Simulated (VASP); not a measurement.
# PaGe (Pm-3m) in VASP: further runs

PaGe is run at these levels: PBEsol; tasks: single point.

All numbers are computed with VASP 6.6.1; they aren't measurements. Logs are shortened: lines on timing, memory, paths and dates and some standing lists are left out, and cuts for length are marked.

**1. The cell of the first run**

It takes space group Pm-3m (No. 221, cubic). Conventional cell: a = 3.475 Å, b = 3.475 Å, c = 3.475 Å, α = 90.00°, β = 90.00°, γ = 90.00°. Pa (site symmetry m-3m) has 8 Ge at 3.01 Å and 6 Pa at 3.48 Å within 4.0 Å. Ge (site symmetry m-3m) has 8 Pa at 3.01 Å and 6 Ge at 3.48 Å within 4.0 Å.

**2. Single point, PBEsol, collinear spin**

Input file INCAR:

```
SYSTEM = PaGe
ALGO = Normal
EDIFF = 1E-7
ENCUT = 520
GGA = PS
ISIF = 2
ISMEAR = 0
ISPIN = 2
LASPH = .True.
LCHARG = .True.
LELF = .True.
LMAXMIX = 6
LORBIT = 11
LREAL = .False.
LVHAR = .True.
LWAVE = .False.
MAGMOM = 0.05 0
NBANDS = 24
NELM = 150
PREC = Accurate
SIGMA = 0.05
```

Input file KPOINTS:

```
k-points
0
Gamma
  10 10 10
  0 0 0
```

Input file POSCAR:

```
PaGe
1.0
    3.4753371078      0.0000000000      0.0000000000
    0.0000000000      3.4753371078      0.0000000000
    0.0000000000      0.0000000000      3.4753371078
Pa Ge
1 1
Direct
    0.0000000000      0.0000000000      0.0000000000
    0.5000000000      0.5000000000      0.5000000000
```

Potentials or basis: VASP PAW PBE potentials, release 64 (Pa, Ge_d).

Run with:

```console
$ cat potpaw_PBE.64/Pa/POTCAR potpaw_PBE.64/Ge_d/POTCAR > POTCAR
$ mpirun -np 1 vasp_std > vasp.out
```

OUTCAR:

```text
SYSTEM = PaGe
   EDIFF = 1E-7
   ENCUT = 520
   GGA = PS
   ISIF = 2
   ISMEAR = 0
   ISPIN = 2
   LASPH = .True.
   LORBIT = 11
   LREAL = .False.
   NELM = 150
   PREC = Accurate

 ion  position               nearest neighbor table
   1  0.000  0.000  0.000-   2 3.01   2 3.01   2 3.01   2 3.01   2 3.01   2 3.01   2 3.01   2 3.01

   2  0.500  0.500  0.500-   1 3.01   1 3.01   1 3.01   1 3.01   1 3.01   1 3.01   1 3.01   1 3.01

  LATTYP: Found a simple cubic cell.
 ALAT       =     3.4753371078

  Lattice vectors:

 A1 = (   3.4753371078,   0.0000000000,   0.0000000000)
 A2 = (   0.0000000000,   3.4753371078,   0.0000000000)
 A3 = (   0.0000000000,   0.0000000000,   3.4753371078)

Analysis of symmetry for initial positions (statically):
=====================================================================
 Subroutine PRICEL returns:
 Original cell was already a primitive cell.

 Routine SETGRP: Setting up the symmetry group for a
 simple cubic supercell.

 Subroutine GETGRP returns: Found 48 space group operations
 (whereof 48 operations were pure point group operations)
 out of a pool of 48 trial point group operations.

The static configuration has the point symmetry O_h .

Analysis of symmetry for dynamics (positions and initial velocities):
=====================================================================
 Subroutine PRICEL returns:
 Original cell was already a primitive cell.

 Routine SETGRP: Setting up the symmetry group for a
 simple cubic supercell.

 Subroutine GETGRP returns: Found 48 space group operations
 (whereof 48 operations were pure point group operations)
 out of a pool of 48 trial point group operations.

The dynamic configuration has the point symmetry O_h .

Analysis of structural, dynamic, and magnetic symmetry:
=====================================================================
 Subroutine PRICEL returns:
 Original cell was already a primitive cell.

 Routine SETGRP: Setting up the symmetry group for a
 simple cubic supercell.

 Subroutine GETGRP returns: Found 48 space group operations
 (whereof 48 operations were pure point group operations)
 out of a pool of 48 trial point group operations.

The overall configuration has the point symmetry O_h .

 Subroutine INISYM returns: Found 48 space group operations
 (whereof 48 operations are pure point group operations),
 and found     1 'primitive' translations

----------------------------------------------------------------------------------------

                                     Primitive cell

  volume of cell :      41.9750

  direct lattice vectors                    reciprocal lattice vectors
     3.475337108  0.000000000  0.000000000     0.287741870  0.000000000  0.000000000
     0.000000000  3.475337108  0.000000000     0.000000000  0.287741870  0.000000000
     0.000000000  0.000000000  3.475337108     0.000000000  0.000000000  0.287741870

  length of vectors
     3.475337108  3.475337108  3.475337108     0.287741870  0.287741870  0.287741870

  position of ions in fractional coordinates (direct lattice)
     0.000000000  0.000000000  0.000000000
     0.500000000  0.500000000  0.500000000

  ion indices of the primitive-cell ions
   primitive index   ion index
                 1           1
                 2           2

----------------------------------------------------------------------------------------

 KPOINTS: k-points

Automatic generation of k-mesh.
 Grid dimensions read from file:
 generate k-points for:   10   10   10

 Generating k-lattice:

  Cartesian coordinates                     Fractional coordinates (reciprocal lattice)
     0.028774187  0.000000000  0.000000000     0.100000000  0.000000000  0.000000000
     0.000000000  0.028774187  0.000000000     0.000000000  0.100000000  0.000000000
     0.000000000  0.000000000  0.028774187     0.000000000  0.000000000  0.100000000

  Length of vectors
     0.028774187  0.028774187  0.028774187

  Shift w.r.t. Gamma in fractional coordinates (k-lattice)
     0.000000000  0.000000000  0.000000000

 Subroutine IBZKPT returns following result:
 ===========================================

 Found     56 irreducible k-points:

 Following reciprocal coordinates:
            Coordinates               Weight
  0.000000  0.000000  0.000000      1.000000
  0.100000  0.000000  0.000000      6.000000
  0.200000  0.000000  0.000000      6.000000
  0.300000  0.000000  0.000000      6.000000
  0.400000  0.000000  0.000000      6.000000
  0.500000  0.000000  0.000000      3.000000
[... 16 lines left out ...]
  0.200000  0.100000  0.100000     24.000000
  0.300000  0.100000  0.100000     24.000000
 [... further k-points ...]
   k-points           NKPTS =     56   k-points in BZ     NKDIM =     56   number of bands    NBANDS=     24
   number of dos      NEDOS =    301   number of ions     NIONS =      2
   total plane-waves  NPLWV =  21952
   dimension x,y,z NGX =    28 NGY =   28 NGZ =   28
   dimension x,y,z NGXF=    56 NGYF=   56 NGZF=   56
   ions per type =               1   1
   NGX,Y,Z   is equivalent  to a cutoff of  13.39, 13.39, 13.39 a.u.
   NGXF,Y,Z  is equivalent  to a cutoff of  26.79, 26.79, 26.79 a.u.
 SYSTEM =  PaGe
   PREC   = accura    normal or accurate (medium, high low for compatibility)
   ISTART =      0    job   : 0-new  1-cont  2-samecut
   ICHARG =      2    charge: 1-file 2-atom 10-const
   ISPIN  =      2    spin polarized calculation?
   LNONCOLLINEAR =      F non collinear calculations
   LSORBIT =      F    spin-orbit coupling
   LASPH  =      T    aspherical Exc in radial PAW
   ENCUT  =  520.0 eV  38.22 Ry    6.18 a.u.   6.46  6.46  6.46*2*pi/ulx,y,z
   NELM   =    150;   NELMIN=  2; NELMDL= -5     # of ELM steps
   EDIFF  = 0.1E-06   stopping-criterion for ELM
   LREAL  =      F    real-space projection
   EDIFFG = 0.1E-05   stopping-criterion for IOM
   NSW    =      0    number of steps for IOM
   IBRION =     -1    ionic relax: 0-MD 1-quasi-New 2-CG
   NFREE  =      0    steps in history (QN), initial steepest desc. (CG)
   ISIF   =      2    stress and relaxation
   ISYM   =      2    0-nonsym 1-usesym 2-fastsym
   POTIM  = 0.5000    time-step for ionic-motion
   TEBEG  =    0.0;   TEEND  =   0.0 temperature during run
   PSTRESS=    0.0 pullay stress
   NELECT =      27.0000    total number of electrons
   NUPDOWN=      -1.0000    fix difference up-down
   EMIN   =  10.00;   EMAX   =-10.00  energy-range for DOS
[... 5 lines left out ...]
     AMIX     =   0.40;   BMIX     =  1.00
     AMIX_MAG =   1.60;   BMIX_MAG =  1.00
  volume/ion in A,a.u.               =      20.99       141.63
  Fermi-wavevector in a.u.,A,eV,Ry     =   1.413185  2.670533 27.172100  1.997093
  Thomas-Fermi vector in A             =   2.534857
   LORBIT       =     11    0 simple, 1 ext, 2 COOP (PROOUT), +10 PAW based schemes
   GGA     = PS    functional components
   LHFCALC =     F    Hartree Fock is set to
   AEXX    =    0.0000 exact exchange contribution
   IVDW    =     0    specifies the selected vdW correction
   LEPSILON=     F    determine dielectric tensor
   LRPA    =     F    only Hartree local field effects (RPA)
 spin polarized calculation
 Gauss-broadening in eV      SIGMA  =   0.05
  energy-cutoff  :      520.00
  volume of cell :       41.98
 maximum number of plane-waves:      1145
 NGX is ok and might be reduce to    28
   NGX = 13   NGY = 13   NGZ = 13

 number of electron      26.9999988 magnetization      -0.0002094

 number of electron      26.9999988 magnetization       0.0004025

 Free energy of the ion-electron system (eV)
  ---------------------------------------------------
  ext. energy  EPLUGINS =         0.00000000
  ---------------------------------------------------
  free energy    TOTEN  =       -15.86980076 eV

  energy without entropy =      -15.86470282  energy(sigma->0) =      -15.86725179

 E-fermi :  10.5822     XC(G=0): -12.1426

 val. band max:       10.5785628112   @ k =   0.1000   0.1000   0.1000
 cond. band min:      10.5995100100   @ k =   0.2000   0.2000   0.2000
 fundamental gap:      0.0209471988
 Fermi energy:        10.5822486630

 spin component 1

 k-point     1 :       0.0000    0.0000    0.0000
  band No.  band energies     occupation
      1     -31.5034      1.00000
      2     -12.9975      1.00000
      3     -12.9975      1.00000
      4     -12.9943      1.00000
      5     -12.9943      1.00000
      6     -12.9943      1.00000
[... 16 lines left out ...]
     23      15.9116      0.00000
     24      15.9116      0.00000
[... 598 lines left out ...]
      2     -13.0104      1.00000
      3     -13.0064      1.00000
      4     -12.9965      1.00000
      5     -12.9924      1.00000
      6     -12.9805      1.00000
[... 16 lines left out ...]
     23      15.8645      0.00000
     24      17.9867      0.00000

 [... further k-points ...]

 spin component 2

 k-point     1 :       0.0000    0.0000    0.0000
  band No.  band energies     occupation
      1     -31.5033      1.00000
      2     -12.9975      1.00000
      3     -12.9975      1.00000
      4     -12.9943      1.00000
      5     -12.9943      1.00000
      6     -12.9943      1.00000
[... 16 lines left out ...]
     23      15.9117      0.00000
     24      15.9117      0.00000
[... 598 lines left out ...]
      2     -13.0104      1.00000
      3     -13.0064      1.00000
      4     -12.9965      1.00000
      5     -12.9924      1.00000
      6     -12.9805      1.00000
[... 16 lines left out ...]
     23      15.8646      0.00000
     24      17.9868      0.00000

 [... further k-points ...]

------------------------ aborting loop because EDIFF is reached ----------------------------------------

  FORCE on cell =-STRESS in cart. coord.  units (eV):
  Direction    XX          YY          ZZ          XY          YZ          ZX
  --------------------------------------------------------------------------------------
  -------------------------------------------------------------------------------------
  Total        0.0074865      0.0074865      0.0074865      0.0000000      0.0000000      0.0000000
  in kB        0.2857582      0.2857582      0.2857582      0.0000000      0.0000000      0.0000000
  external PRESSURE =       0.2857582 kB  Pullay stress =       0.0000000 kB

 VOLUME and BASIS-vectors are now :
 -----------------------------------------------------------------------------
  energy-cutoff  :      520.00
  volume of cell :       41.98
      direct lattice vectors                 reciprocal lattice vectors
     3.475337108  0.000000000  0.000000000     0.287741870  0.000000000  0.000000000
     0.000000000  3.475337108  0.000000000     0.000000000  0.287741870  0.000000000
     0.000000000  0.000000000  3.475337108     0.000000000  0.000000000  0.287741870

 POSITION                                       TOTAL-FORCE (eV/Angst)
 -----------------------------------------------------------------------------------
      0.00000      0.00000      0.00000         0.000000      0.000000      0.000000
      1.73767      1.73767      1.73767         0.000000      0.000000      0.000000
 -----------------------------------------------------------------------------------
    total drift:                                0.000000      0.000000      0.000000

  FREE ENERGIE OF THE ION-ELECTRON SYSTEM (eV)
  ---------------------------------------------------
  free  energy   TOTEN  =       -15.8698007608 eV

  energy  without entropy=      -15.8647028209  energy(sigma->0) =      -15.86725179

 total charge

# of ion       s       p       d       f       tot
--------------------------------------------------
    1        2.185   5.861   1.465   1.263  10.773
    2        1.146   1.338  10.014   0.000  12.498
--------------------------------------------------
tot          3.331   7.199  11.480   1.263  23.272

 magnetization (x)

# of ion       s       p       d       f       tot
--------------------------------------------------
    1       -0.000   0.000   0.000   0.000   0.000
    2       -0.000   0.000   0.000   0.000   0.000
--------------------------------------------------
tot         -0.000   0.000   0.000   0.000   0.000
```

It took 70 s on 1 thread of Intel Xeon 6975P-C (Granite Rapids), shared host; peak memory 0.25 GiB.

Results:

```
Free energy                                           : -15.8698 eV
Pressure                                              : 0.0 GPa
Net moment                                            : 0.00 μB per cell
Valence electrons inside the program's atomic spheres : Pa 10.77; Ge 12.50
```

Levels at points of the mesh, in eV from the Fermi level:
Spin up:
```
           k point  band 11  band 12  band 13  band 14  band 15  band 16
(0.00, 0.00, 0.00)    -1.85    -1.85     0.12     0.12     0.12     0.78
(0.50, 0.00, 0.00)    -5.19    -0.78    -0.57    -0.57    -0.09     0.65
(0.50, 0.50, 0.00)    -1.57    -1.57    -1.06    -0.16     0.87     0.87
(0.50, 0.50, 0.50)    -4.62    -4.62    -4.62     0.93     0.93     0.93
```
Spin down:
```csv
k point,band 11,band 12,band 13,band 14,band 15,band 16
"(0.00, 0.00, 0.00)",-1.85,-1.85,0.12,0.12,0.12,0.78
"(0.50, 0.00, 0.00)",-5.19,-0.78,-0.57,-0.57,-0.09,0.65
"(0.50, 0.50, 0.00)",-1.57,-1.57,-1.06,-0.16,0.87,0.87
"(0.50, 0.50, 0.50)",-4.62,-4.62,-4.62,0.93,0.93,0.93
```

Caveat: the PAW data sets were made with another functional, which shifts forces and pressure a little; spin-orbit coupling is left out, which moves the levels of the heavy elements.

**3. Single point, PBEsol, collinear spin**

This run uses another cell than the first one, of 23.67 Å³/atom.

Input file INCAR:

```
SYSTEM = PaGe
  PREC = Accurate
  ENCUT = 520
  EDIFF = 1E-7
  ISMEAR = 0
  SIGMA = 0.05
  LREAL = .FALSE.
  LASPH = .TRUE.
  NELM = 150
  ALGO = Normal
  ISIF = 2
  LWAVE = .FALSE.
  LCHARG = .TRUE.
  ISPIN = 2
  MAGMOM = 2 0
  LORBIT = 11
  LMAXMIX = 6
  GGA = PS
  LELF = .TRUE.
  LVHAR = .TRUE.
  NBANDS = 24
```

Input file KPOINTS:

```
regular mesh
0
G
  10 10 10
  0 0 0
```

Input file POSCAR:

```
PaGe
1.0
    3.6173544767      0.0000000000      0.0000000000
    0.0000000000      3.6173544767      0.0000000000
    0.0000000000      0.0000000000      3.6173544767
Pa Ge
1 1
Direct
    0.0000000000      0.0000000000      0.0000000000
    0.5000000000      0.5000000000      0.5000000000
```

Potentials or basis: VASP PAW PBE potentials, release 64 (Pa, Ge_d).

Run with:

```console
$ cat potpaw_PBE.64/Pa/POTCAR potpaw_PBE.64/Ge_d/POTCAR > POTCAR
$ mpirun -np 1 vasp_std > vasp.out
```

It took 71 s on 1 thread of Intel Xeon 6975P-C (Granite Rapids), shared host; peak memory 0.27 GiB.

The run converged. Its results:

```yaml
Free_energy: -15.6647 eV
Pressure: -11.0 GPa
Net_moment: 0.38 μB per cell
Site_moments: Pa +0.28; Ge +0.00 μB
Valence_electrons_inside_the_program's_atomic_spheres: Pa 10.54; Ge 12.38
```

Levels at points of the mesh, in eV from the Fermi level:
Spin up:
```
           k point  band 11  band 12  band 13  band 14  band 15  band 16  band 17  band 18
(0.00, 0.00, 0.00)    -1.61    -1.61    -0.03    -0.03    -0.03     0.61     0.61     0.61
(0.50, 0.00, 0.00)    -4.86    -0.70    -0.46    -0.46    -0.05     0.40     0.68     0.68
(0.50, 0.50, 0.00)    -1.55    -1.55    -1.12    -0.16     0.57     0.57     1.30     1.34
(0.50, 0.50, 0.50)    -4.04    -4.04    -4.04     0.63     0.63     0.63     1.19     1.19
```
Spin down:
```tsv
k point	band 11	band 12	band 13	band 14	band 15	band 16
(0.00, 0.00, 0.00)	-1.39	-1.39	0.10	0.10	0.10	0.71
(0.50, 0.00, 0.00)	-4.75	-0.44	-0.40	-0.40	0.04	0.58
(0.50, 0.50, 0.00)	-1.49	-1.49	-0.90	-0.08	0.74	0.74
(0.50, 0.50, 0.50)	-3.98	-3.98	-3.98	0.81	0.81	0.81
```

Caveat: the cell stands under tension; a moment this small can come from the mesh or the smearing; the PAW data sets were made with another functional, which shifts forces and pressure a little; spin-orbit coupling is left out, which moves the levels of the heavy elements.

**4. Single point, PBEsol, collinear spin (20.99 Å³/atom)**

Input file INCAR:

```
SYSTEM = PaGe
  ALGO = Normal
  EDIFF = 1E-6
  ENCUT = 520
  GGA = PS
  ISIF = 2
  ISMEAR = 0
  ISPIN = 2
  LASPH = .TRUE.
  LCHARG = .FALSE.
  LMAXMIX = 6
  LORBIT = 11
  LREAL = .FALSE.
  LWAVE = .FALSE.
  MAGMOM = 0.05 0
  NBANDS = 24
  NELM = 150
  PREC = Accurate
  SIGMA = 0.05
```

Input file KPOINTS:

```
k-points
0
G
  10 10 10
  0 0 0
```

Input file POSCAR:

```
PaGe
1.0
    3.4753371078      0.0000000000      0.0000000000
    0.0000000000      3.4753371078      0.0000000000
    0.0000000000      0.0000000000      3.4753371078
Pa Ge
1 1
Direct
    0.0000000000      0.0000000000      0.0000000000
    0.5000000000      0.5000000000      0.5000000000
```

Run with:

```console
$ cat potpaw_PBE.64/Pa/POTCAR potpaw_PBE.64/Ge_d/POTCAR > POTCAR
$ mpirun -np 1 vasp_std > vasp.out
```

Wall time 68 s (1 thread of Intel Xeon 6975P-C (Granite Rapids), shared host); peak memory 0.25 GiB.

It converged, with:

* Free energy: -15.8698 eV
* Pressure: 0.0 GPa
* Net moment: 0.00 μB per cell
* Valence electrons inside the program's atomic spheres: Pa 10.77; Ge 12.50

Levels at points of the mesh, in eV from the Fermi level:
Spin up:
| k point | band 9 | band 10 | band 11 | band 12 | band 13 | band 14 | band 15 | band 16 | band 17 | band 18 |
| --- | --- | --- | --- | --- | --- | --- | --- | --- | --- | --- |
| (0.00, 0.00, 0.00) | -17.97 | -10.32 | -1.85 | -1.85 | 0.12 | 0.12 | 0.12 | 0.78 | 0.78 | 0.78 |
| (0.50, 0.00, 0.00) | -17.76 | -7.11 | -5.19 | -0.78 | -0.57 | -0.57 | -0.09 | 0.65 | 0.91 | 0.91 |
| (0.50, 0.50, 0.00) | -17.64 | -8.58 | -1.57 | -1.57 | -1.06 | -0.16 | 0.87 | 0.87 | 1.67 | 1.78 |
| (0.50, 0.50, 0.50) | -18.89 | -6.57 | -4.62 | -4.62 | -4.62 | 0.93 | 0.93 | 0.93 | 1.54 | 1.54 |
Spin down:
| k point | band 9 | band 10 | band 11 | band 12 | band 13 | band 14 | band 15 | band 16 | band 17 | band 18 |
| --- | --- | --- | --- | --- | --- | --- | --- | --- | --- | --- |
| (0.00, 0.00, 0.00) | -17.97 | -10.32 | -1.85 | -1.85 | 0.12 | 0.12 | 0.12 | 0.78 | 0.78 | 0.78 |
| (0.50, 0.00, 0.00) | -17.76 | -7.11 | -5.19 | -0.78 | -0.57 | -0.57 | -0.09 | 0.65 | 0.91 | 0.91 |
| (0.50, 0.50, 0.00) | -17.64 | -8.58 | -1.57 | -1.57 | -1.06 | -0.16 | 0.87 | 0.87 | 1.67 | 1.78 |
| (0.50, 0.50, 0.50) | -18.89 | -6.57 | -4.62 | -4.62 | -4.62 | 0.93 | 0.93 | 0.93 | 1.54 | 1.54 |

Caveat: the PAW data sets were made with another functional, which shifts forces and pressure a little; spin-orbit coupling is left out, which moves the levels of the heavy elements.
